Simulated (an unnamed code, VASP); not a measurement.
Sr3SiTe: VASP beside the unnamed code

The input INCAR:

```
SYSTEM = Sr3SiTe
ALGO = Normal ; EDIFF = 1E-7
ENCUT = 520 ; GGA = PE
ISIF = 2 ; ISMEAR = 0
LASPH = .TRUE. ; LCHARG = .FALSE.
LREAL = .FALSE. ; LWAVE = .FALSE.
NBANDS = 28 ; NELM = 60
PREC = Accurate ; SIGMA = 0.1
```

The input KPOINTS:

```
k-points
0
G
  4 4 4
  0 0 0
```

Contents of POSCAR:

```
Sr3SiTe
1.0
    5.3461026000      0.0000000000      0.0000000000
    0.0000000000      5.3461026000      0.0000000000
    0.0000000000      0.0000000000      5.1922970100
Sr Si Te
3 1 1
Direct
    0.5000000000      0.0000000000      0.9572292000
    0.0000000000      0.5000000000      0.9572292000
    0.0000000000      0.0000000000      0.5566590000
    0.0000000000      0.0000000000      0.0281081300
    0.5000000000      0.5000000000      0.5007744700
```

Input for the unnamed code:

```yaml
crystal:
  lattice:
    - [5.3461026, 0.0, 0.0]
    - [0.0, 5.3461026, 0.0]
    - [0.0, 0.0, 5.19229701]
  atoms:
    - { symbol: Sr, position: [0.5, 0.0, 0.9572292] }
    - { symbol: Sr, position: [0.0, 0.5, 0.9572292] }
    - { symbol: Sr, position: [0.0, 0.0, 0.556659] }
    - { symbol: Si, position: [0.0, 0.0, 0.02810813] }
    - { symbol: Te, position: [0.5, 0.5, 0.50077447] }
basis:
  ecutwfc: 420
kpoints:
  mp_grid: { grid: [4, 4, 4] }
hamiltonian:
  xc: pbe
scf:
  occupations: { method: gaussian, width: 0.1 }
  lower_state_search: "off"
output:
  forces: true
  stress: true
  eigenvalues: true
```

Alike in both runs: task single point; functional PBE; k mesh 4 × 4 × 4; occupations gaussian, width 0.1 eV; no spin polarisation.

```csv
,VASP,unnamed code
version,VASP 6.6.1,unnamed code
potentials or method,"VASP PAW PBE potentials, release 64 (Sr_sv, Si, Te)","scalar-relativistic, plane waves, PAW"
plane-wave cutoff (eV),520,420
valence electrons in the cell,40,50
```

The unnamed code gave:

- gap on the k mesh at the Fermi level (eV): none
- pressure (GPa): 15.1
- traceless stress, the component that is largest in VASP (GPa): 2.95
- rms of the force components (eV/Å): 1.468

Estimate VASP's values.

gap on the k mesh at the Fermi level (eV): none; pressure (GPa): 15.3; traceless stress, the component that is largest in VASP (GPa): 2.95; rms of the force components (eV/Å): 1.487.

Atom by atom the forces differ by 0.020 eV/Å (rms over components). A gap of «none» marks a metal or a gap that the smearing closes. The functional is the same, so the differences come from potentials, cutoffs and numerics. VASP's potentials hold 40 valence electrons a cell and the unnamed code's 50, so a difference there can come from the potentials and not from the codes.

Neither program's run includes spin-orbit coupling.

Run times:

- unnamed code: 14 s of wall time on 1 thread of an Intel Xeon at 2.5 GHz (Skylake/Cascade Lake), started by `dft run input.yaml --threads 1 --pin off --max-ram 2560MiB --backend cpu --events-out ev --progress --plain --runs-dir out`.

Each time is that of a single run on a shared host, so it is rough. A run may also have computed things that aren't shown. The unnamed code was a development build. These times show the scale of the cost.
